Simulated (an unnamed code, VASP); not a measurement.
**MnS in VASP and in the unnamed code**

File INCAR:

```
SYSTEM = MnS
PREC = Accurate
ENCUT = 600
EDIFF = 1E-7
ISMEAR = -1
SIGMA = 0.05
LREAL = .FALSE.
LASPH = .TRUE.
NELM = 150
ALGO = Normal
ISIF = 3
LWAVE = .FALSE.
LCHARG = .FALSE.
ISPIN = 2
MAGMOM = 4 0
LORBIT = 11
LMAXMIX = 4
GGA = PS
IBRION = 2
NSW = 60
EDIFFG = -0.01
```

Contents of KPOINTS:

```
regular mesh
0
G
  9 9 9
  0 0 0
```

File POSCAR:

```
MnS
1.0
    0.0000000000      2.6045000000      2.6045000000
    2.6045000000      0.0000000000      2.6045000000
    2.6045000000      2.6045000000      0.0000000000
Mn S
1 1
Direct
    0.0000000000      0.0000000000      0.0000000000
    0.5000000000      0.5000000000      0.5000000000
```

input.yaml

```yaml
crystal:
  lattice:
    - [0.0, 2.6045, 2.6045]
    - [2.6045, 0.0, 2.6045]
    - [2.6045, 2.6045, 0.0]
  atoms:
    - { symbol: Mn, position: [0.0, 0.0, 0.0], spin: 4.0 }
    - { symbol: S, position: [0.5, 0.5, 0.5] }
hamiltonian:
  xc: pbesol
  pseudopotentials: { kind: paw }
magnetization:
  spin_polarized: true
kpoints:
  mp_grid: { grid: [9, 9, 9] }
scf:
  occupations: { method: fermi_dirac, width: 0.05 }
output:
  forces: true
  stress: true
  eigenvalues: true
relax:
  f_tol: 0.01
  max_steps: 40
  cell: { stress_tol: 0.05 }
```

Alike in both runs: task relaxation of cell and atoms; functional PBEsol; k mesh 9 × 9 × 9; occupations fermi-dirac, width 0.05 eV; collinear spin.

|  | VASP | unnamed code |
| --- | --- | --- |
| version | VASP 6.6.1 | unnamed code |
| potentials or method | VASP PAW PBE potentials, release 64 (Mn_pv, S) | unnamed-code PAW |
| plane-wave cutoff (eV) | 600 | 420 |
| valence electrons in the cell | 19 | 21 |

|  | VASP | unnamed code | unnamed code less VASP |
| --- | --- | --- | --- |
| gap on the k mesh at the Fermi level, each at its own relaxed structure (eV) | none | none | - |
| net moment per atom (μB) | 2.00 | 1.99 | -0.005 |
| size of the moment on the site where the two differ most (μB) | 3.71 | 3.58 | -0.127 |
| relaxed volume (Å³/atom) | 14.90 | 14.85 | -0.052 |
| relaxed length of the cell vector where the two differ most in proportion (Å) | 3.480 | 3.476 | -0.0040 |

VASP's potentials were made for PBE, not for PBEsol. Site moments also hang on the region over which each program counts them. A gap of «none» marks a metal or a gap that the smearing closes. VASP's potentials hold 19 valence electrons a cell and the unnamed code's 21, so a difference there can come from the potentials and not from the codes.

Noted on VASP's run: the volume moved by over 15 %. Noted on the unnamed code's run: the volume moved by over 15 %; the plane-wave basis is chosen anew once the cell has moved, so the energies of steps on either side of that aren't comparable.

Cost of the runs:

- unnamed code: 6.2 s of wall time on 2 threads of an Arm Neoverse V2, started by `dft run input.yaml --threads 2 --pin off --max-ram 5632MiB --backend cpu --events-out ev --progress --plain --runs-dir out`.

Each run was timed once on a host shared with other jobs, which can slow it. The unnamed code's time covers its whole relaxation, of 4 steps. The unnamed code was a development build.
